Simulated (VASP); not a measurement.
# Cu2BO3 (P-3m1) in VASP: notebook

Runs on Cu2BO3. Level: PBE. Tasks: single point, relaxation of cell and atoms.

All numbers are computed with VASP 6.6.1; they aren't measurements. Logs are shortened: lines on timing, memory, paths and dates and some standing lists are left out, and cuts for length are marked.

## 1. The cell of the first run

The structure is trigonal, space group P-3m1 (No. 164). The conventional cell has a = 2.610 Å, b = 2.610 Å, c = 8.364 Å, α = 90.00°, β = 90.00°, γ = 120.00°. Cu (site symmetry 3m) has 6 O at 2.07 to 2.41 Å and 6 Cu at 2.61 Å within 2.7 Å. B (site symmetry -3m) has 6 O at 1.74 Å within 2.3 Å. Within 2.5 Å of O (site symmetry 3m) lie 3 B at 1.74 Å and 3 O at 2.31 Å and 3 Cu at 2.41 Å. O (site symmetry -3m) has 6 Cu at 2.07 Å and 6 O at 2.61 Å within 2.7 Å.

## 2. Single point, PBE

Input file INCAR:

```
SYSTEM = Cu2BO3
PREC = Accurate
ENCUT = 520
EDIFF = 1E-7
ISMEAR = 0
SIGMA = 0.1
LREAL = .False.
LASPH = .True.
NELM = 60
ALGO = Normal
ISIF = 2
LWAVE = .False.
LCHARG = .False.
GGA = PE
NBANDS = 30
```

Input file KPOINTS:

```
regular mesh
0
Gamma
  18 18 6
  0 0 0
```

Input file POSCAR:

```
Cu2BO3
1.0
    2.6104987905      0.0000000000      0.0000000000
   -1.3052493953      2.2607582692      0.0000000000
    0.0000000000      0.0000000000      8.3642984097
Cu B O
2 1 3
Direct
    0.6666666667      0.3333333333      0.3304483731
    0.3333333333      0.6666666667      0.6695516269
    0.0000000000      0.0000000000      0.0000000000
    0.6666666667      0.3333333333      0.8949845826
    0.3333333333      0.6666666667      0.1050154174
    0.0000000000      0.0000000000      0.5000000000
```

Potentials or basis: VASP PAW PBE potentials, release 64 (Cu, B, O).

Command:

```
cat potpaw_PBE.64/Cu/POTCAR potpaw_PBE.64/B/POTCAR potpaw_PBE.64/O/POTCAR > POTCAR
mpirun -np 1 vasp_std > vasp.out
```

OUTCAR:

```text
SYSTEM = Cu2BO3
   PREC = Accurate
   ENCUT = 520
   EDIFF = 1E-7
   ISMEAR = 0
   LREAL = .False.
   LASPH = .True.
   NELM = 60
   ISIF = 2
   GGA = PE

 ion  position               nearest neighbor table
   1  0.667  0.333  0.330-   6 2.07   6 2.07   6 2.07
   2  0.333  0.667  0.670-   6 2.07   6 2.07   6 2.07
   3  0.000  0.000  0.000-   4 1.74   5 1.74   4 1.74   5 1.74   4 1.74   5 1.74
   4  0.667  0.333  0.895-   3 1.74   3 1.74   3 1.74
   5  0.333  0.667  0.105-   3 1.74   3 1.74   3 1.74
   6  0.000  0.000  0.500-   1 2.07   2 2.07   1 2.07   2 2.07   1 2.07   2 2.07

  LATTYP: Found a hexagonal cell.
 ALAT       =     2.6104987905
 C/A-ratio  =     3.2040997070

  Lattice vectors:

 A1 = (   2.6104987905,   0.0000000000,   0.0000000000)
 A2 = (  -1.3052493953,   2.2607582692,   0.0000000000)
 A3 = (   0.0000000000,   0.0000000000,   8.3642984097)

Analysis of symmetry for initial positions (statically):
=====================================================================
 Subroutine PRICEL returns:
 Original cell was already a primitive cell.

 Routine SETGRP: Setting up the symmetry group for a
 hexagonal supercell.

 Subroutine GETGRP returns: Found 12 space group operations
 (whereof 12 operations were pure point group operations)
 out of a pool of 24 trial point group operations.

The static configuration has the point symmetry D_3d.

Analysis of symmetry for dynamics (positions and initial velocities):
=====================================================================
 Subroutine PRICEL returns:
 Original cell was already a primitive cell.

 Routine SETGRP: Setting up the symmetry group for a
 hexagonal supercell.

 Subroutine GETGRP returns: Found 12 space group operations
 (whereof 12 operations were pure point group operations)
 out of a pool of 24 trial point group operations.

The dynamic configuration has the point symmetry D_3d.

 Subroutine INISYM returns: Found 12 space group operations
 (whereof 12 operations are pure point group operations),
 and found     1 'primitive' translations

----------------------------------------------------------------------------------------

                                     Primitive cell

  volume of cell :      49.3636

  direct lattice vectors                    reciprocal lattice vectors
     2.610498790  0.000000000  0.000000000     0.383068555  0.221164733  0.000000000
    -1.305249395  2.260758269  0.000000000     0.000000000  0.442329467  0.000000000
     0.000000000  0.000000000  8.364298410     0.000000000  0.000000000  0.119555754

  length of vectors
     2.610498790  2.610498791  8.364298410     0.442329467  0.442329467  0.119555754

  position of ions in fractional coordinates (direct lattice)
     0.666666667  0.333333333  0.330448373
     0.333333333  0.666666667  0.669551627
     0.000000000  0.000000000  0.000000000
     0.666666667  0.333333333  0.894984583
     0.333333333  0.666666667  0.105015417
     0.000000000  0.000000000  0.500000000

  ion indices of the primitive-cell ions
   primitive index   ion index
                 1           1
                 2           2
                 3           3
                 4           4
                 5           5
                 6           6

----------------------------------------------------------------------------------------

 KPOINTS: regular mesh

Automatic generation of k-mesh.
 Grid dimensions read from file:
 generate k-points for:   18   18    6

 Generating k-lattice:

  Cartesian coordinates                     Fractional coordinates (reciprocal lattice)
     0.021281586  0.012286930  0.000000000     0.055555556 -0.000000000  0.000000000
     0.000000000  0.024573859  0.000000000     0.000000000  0.055555556  0.000000000
     0.000000000  0.000000000  0.019925959     0.000000000  0.000000000  0.166666667

  Length of vectors
     0.024573859  0.024573859  0.019925959

  Shift w.r.t. Gamma in fractional coordinates (k-lattice)
     0.000000000  0.000000000  0.000000000

 Subroutine IBZKPT returns following result:
 ===========================================

 Found    202 irreducible k-points:

 Following reciprocal coordinates:
            Coordinates               Weight
  0.000000  0.000000  0.000000      1.000000
  0.055556  0.000000  0.000000      6.000000
  0.111111  0.000000  0.000000      6.000000
  0.166667  0.000000  0.000000      6.000000
  0.222222  0.000000  0.000000      6.000000
  0.277778  0.000000  0.000000      6.000000
[... 16 lines left out ...]
  0.333333  0.111111  0.000000     12.000000
  0.388889  0.111111  0.000000     12.000000
 [... further k-points ...]
   k-points           NKPTS =    202   k-points in BZ     NKDIM =    202   number of bands    NBANDS=     30
   number of dos      NEDOS =    301   number of ions     NIONS =      6
   total plane-waves  NPLWV =  25600
   dimension x,y,z NGX =    20 NGY =   20 NGZ =   64
   dimension x,y,z NGXF=    40 NGYF=   40 NGZF=  128
   ions per type =               2   1   3
   NGX,Y,Z   is equivalent  to a cutoff of  12.74, 12.74, 12.72 a.u.
   NGXF,Y,Z  is equivalent  to a cutoff of  25.47, 25.47, 25.44 a.u.
 SYSTEM =  Cu2BO3
   PREC   = accura    normal or accurate (medium, high low for compatibility)
   ISTART =      0    job   : 0-new  1-cont  2-samecut
   ICHARG =      2    charge: 1-file 2-atom 10-const
   ISPIN  =      1    spin polarized calculation?
   LNONCOLLINEAR =      F non collinear calculations
   LSORBIT =      F    spin-orbit coupling
   LASPH  =      T    aspherical Exc in radial PAW
   ENCUT  =  520.0 eV  38.22 Ry    6.18 a.u.   4.85  4.85 15.55*2*pi/ulx,y,z
   NELM   =     60;   NELMIN=  2; NELMDL= -5     # of ELM steps
   EDIFF  = 0.1E-06   stopping-criterion for ELM
   LREAL  =      F    real-space projection
   EDIFFG = 0.1E-05   stopping-criterion for IOM
   NSW    =      0    number of steps for IOM
   IBRION =     -1    ionic relax: 0-MD 1-quasi-New 2-CG
   NFREE  =      0    steps in history (QN), initial steepest desc. (CG)
   ISIF   =      2    stress and relaxation
   ISYM   =      2    0-nonsym 1-usesym 2-fastsym
   POTIM  = 0.5000    time-step for ionic-motion
   TEBEG  =    0.0;   TEEND  =   0.0 temperature during run
   PSTRESS=    0.0 pullay stress
   NELECT =      43.0000    total number of electrons
   NUPDOWN=      -1.0000    fix difference up-down
   EMIN   =  10.00;   EMAX   =-10.00  energy-range for DOS
   EFERMI =   0.00;   METHOD = LEGACY
   ISMEAR =     0;   SIGMA  =   0.10  broadening in eV -4-tet -1-fermi 0-gaus
   EFERMI_NEDOS =   21; number of points for ismear=-14 and -15
   IALGO  =     38    algorithm
   IMIX   =      4    mixing-type and parameters
     AMIX     =   0.40;   BMIX     =  1.00
     AMIX_MAG =   1.60;   BMIX_MAG =  1.00
  volume/ion in A,a.u.               =       8.23        55.52
  Fermi-wavevector in a.u.,A,eV,Ry     =   1.563491  2.954569 33.259480  2.444503
  Thomas-Fermi vector in A             =   2.666254
   LORBIT       =      0    0 simple, 1 ext, 2 COOP (PROOUT), +10 PAW based schemes
   GGA     = PE    functional components
   LHFCALC =     F    Hartree Fock is set to
   AEXX    =    0.0000 exact exchange contribution
   IVDW    =     0    specifies the selected vdW correction
   LEPSILON=     F    determine dielectric tensor
   LRPA    =     F    only Hartree local field effects (RPA)
 non-spin polarized calculation
 Gauss-broadening in eV      SIGMA  =   0.10
  energy-cutoff  :      520.00
  volume of cell :       49.36
 maximum number of plane-waves:      1353
   NGX =  9   NGY =  9   NGZ = 31

 number of electron      43.0000009 magnetization

 Free energy of the ion-electron system (eV)
  ---------------------------------------------------
  ext. energy  EPLUGINS =         0.00000000
  ---------------------------------------------------
  free energy    TOTEN  =       -32.18263674 eV

  energy without entropy =      -32.14706830  energy(sigma->0) =      -32.16485252

 E-fermi :   6.8633     XC(G=0): -12.6508

 val. band max:        6.8617135563   @ k =   0.3333   0.0556   0.3333
 cond. band min:       6.8636345467   @ k =   0.3889   0.2222   0.0000
 fundamental gap:      0.0019209903
 Fermi energy:         6.8632633894

 k-point     1 :       0.0000    0.0000    0.0000
  band No.  band energies     occupation
      1     -15.4549      2.00000
      2     -13.0629      2.00000
      3     -12.2678      2.00000
      4      -1.2013      2.00000
      5      -1.0729      2.00000
      6       3.2245      2.00000
[... 22 lines left out ...]
     29      16.8216      0.00000
     30      20.7178      0.00000

 k-point     2 :       0.0556    0.0000    0.0000
  band No.  band energies     occupation
      1     -15.4018      2.00000
      2     -13.0227      2.00000
      3     -12.2315      2.00000
      4      -1.1381      2.00000
      5      -1.0310      2.00000
      6       3.2474      2.00000
[... 22 lines left out ...]
     29      17.0090      0.00000
     30      20.6665      0.00000

 k-point     3 :       0.1111    0.0000    0.0000
  band No.  band energies     occupation
      1     -15.2439      2.00000
      2     -12.9047      2.00000
      3     -12.1260      2.00000
      4      -0.9575      2.00000
      5      -0.9114      2.00000
      6       2.5688      2.00000
[... 22 lines left out ...]
     29      17.4706      0.00000
     30      20.5015      0.00000

 k-point     4 :       0.1667    0.0000    0.0000
  band No.  band energies     occupation
      1     -14.9861      2.00000
      2     -12.7173      2.00000
      3     -11.9638      2.00000
      4      -0.7413      2.00000
      5      -0.6854      2.00000
      6       1.5286      2.00000
[... 616 lines left out ...]
     29      17.6300      0.00000
     30      18.2105      0.00000

 k-point    23 :       0.3333    0.1111    0.0000
  band No.  band energies     occupation
      1     -13.1502      2.00000
      2     -11.6248      2.00000
      3     -11.3388      2.00000
      4      -2.1569      2.00000
      5      -0.9584      2.00000
      6       0.0679      2.00000
[... 22 lines left out ...]
     29      17.2647      0.00000
     30      18.2001      0.00000

 k-point    24 :       0.3889    0.1111    0.0000
  band No.  band energies     occupation
      1     -12.7583      2.00000
      2     -11.4683      2.00000
      3     -11.3855      2.00000
      4      -2.5175      2.00000
      5      -1.2486      2.00000
      6      -0.1873      2.00000
[... 22 lines left out ...]
     29      17.1118      0.00000
     30      18.5194      0.00000

 [... further k-points ...]

------------------------ aborting loop because EDIFF is reached ----------------------------------------

  FORCE on cell =-STRESS in cart. coord.  units (eV):
  Direction    XX          YY          ZZ          XY          YZ          ZX
  --------------------------------------------------------------------------------------
  -------------------------------------------------------------------------------------
  Total        0.0907400      0.0907400      0.0197727     -0.0000000      0.0000000     -0.0000000
  in kB        2.9451162      2.9451162      0.6417538     -0.0000000      0.0000000     -0.0000000
  external PRESSURE =       2.1773287 kB  Pullay stress =       0.0000000 kB

 VOLUME and BASIS-vectors are now :
 -----------------------------------------------------------------------------
  energy-cutoff  :      520.00
  volume of cell :       49.36
      direct lattice vectors                 reciprocal lattice vectors
     2.610498790  0.000000000  0.000000000     0.383068555  0.221164733  0.000000000
    -1.305249395  2.260758269  0.000000000     0.000000000  0.442329467  0.000000000
     0.000000000  0.000000000  8.364298410     0.000000000  0.000000000  0.119555754

 POSITION                                       TOTAL-FORCE (eV/Angst)
 -----------------------------------------------------------------------------------
      1.30525      0.75359      2.76397        -0.000000      0.000000     -0.049092
     -0.00000      1.50717      5.60033         0.000000     -0.000000      0.049092
      0.00000      0.00000      0.00000        -0.000000      0.000000      0.000000
      1.30525      0.75359      7.48592         0.000000      0.000000     -0.008481
     -0.00000      1.50717      0.87838        -0.000000     -0.000000      0.008481
      0.00000      0.00000      4.18215        -0.000000      0.000000      0.000000
 -----------------------------------------------------------------------------------
    total drift:                               -0.000000      0.000000      0.000000

  FREE ENERGIE OF THE ION-ELECTRON SYSTEM (eV)
  ---------------------------------------------------
  free  energy   TOTEN  =       -32.1826367357 eV

  energy  without entropy=      -32.1470683004  energy(sigma->0) =      -32.16485252
```

Wall time 2.7 min (1 thread of Intel Xeon 6975P-C (Granite Rapids), shared host); peak memory 0.36 GiB.

Results:

```yaml
Free_energy: -32.1826 eV
Pressure: 0.2 GPa
Largest_force: 0.049 eV/Å
Band_gap_on_the_k_mesh: zero (an odd number of electrons rules out a gap without spin polarisation)
```

Forces in eV/Å, atoms in the order of the input:
```
Cu   0.000  0.000 -0.049
Cu   0.000  0.000  0.049
B    0.000  0.000  0.000
O    0.000  0.000 -0.008
O    0.000  0.000  0.008
O    0.000  0.000  0.000
```

Caveat: an odd number of electrons without spin polarisation forces a metal; a magnetic or distorted state may lie lower; semilocal functionals often make such compounds metallic where correlation or magnetic order opens a gap, which also shifts bond lengths. With open d or f shells a metallic result of PBE can be an artefact of self-interaction; +U or a hybrid may open a gap.

[end of part 1 of 2]

The gap in the log of VASP goes by the Fermi energy; the results here count the filled bands.